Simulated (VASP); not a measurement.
# Sc2S (CdCl2 type): single point with PBE

Crystal: Sc2S (CdCl2 type).

```xyz
3
Lattice="1.6200 -0.9353 4.7716 0.0000 1.8706 4.7716 -1.6200 -0.9353 4.7716" Properties=species:S:1:pos:R:3 pbc="T T T"
S     0.0000    0.0000    0.0000
Sc    0.0000    0.0000    3.4014
Sc    0.0000    0.0000   10.9134
```

| Quantity | Value |
| --- | --- |
| Program | VASP 6.6.1 |
| Task | single point |
| Functional | PBE |
| Potentials or basis | VASP PAW PBE potentials, release 64 (S, Sc_sv) |
| Cutoff | 520 eV |
| k mesh | 12 × 12 × 12 |
| Occupations | fermi-dirac, width 0.05 eV |
| Spin | no spin polarisation |

| Item | Value |
| --- | --- |
| Pressure | 48.7 GPa |
| Largest force | 0.062 eV/Å |
| Band gap on the k mesh | zero (bands 14 and 15 overlap by 0.79 eV) |

Forces on the atoms (eV/Å):
```
S    0.000  0.000  0.000
Sc   0.000  0.000 -0.062
Sc   0.000  0.000  0.062
```

Stress tensor (GPa, compression positive):
```
48.75  0.00  0.00
 0.00 48.75  0.00
 0.00  0.00 48.65
```

Levels at points of the mesh, in eV from the Fermi level:
```tsv
k point	band 12	band 13	band 14	band 15	band 16	band 17
(0.00, 0.00, 0.00)	-4.16	-2.21	0.14	0.14	1.69	2.10
(0.50, 0.00, 0.00)	-4.54	-1.75	-0.92	0.80	1.25	1.34
(0.50, 0.50, 0.00)	-4.67	-2.43	-1.06	1.66	2.55	3.03
(0.50, 0.50, 0.50)	-3.90	-1.59	0.46	0.46	0.79	1.61
```

Wall time 4.5 min on 1 thread of Oxide Virtual Turin-like Processor, on a shared host, peak memory 0.31 GiB.

Caveat: the cell stands under pressure.
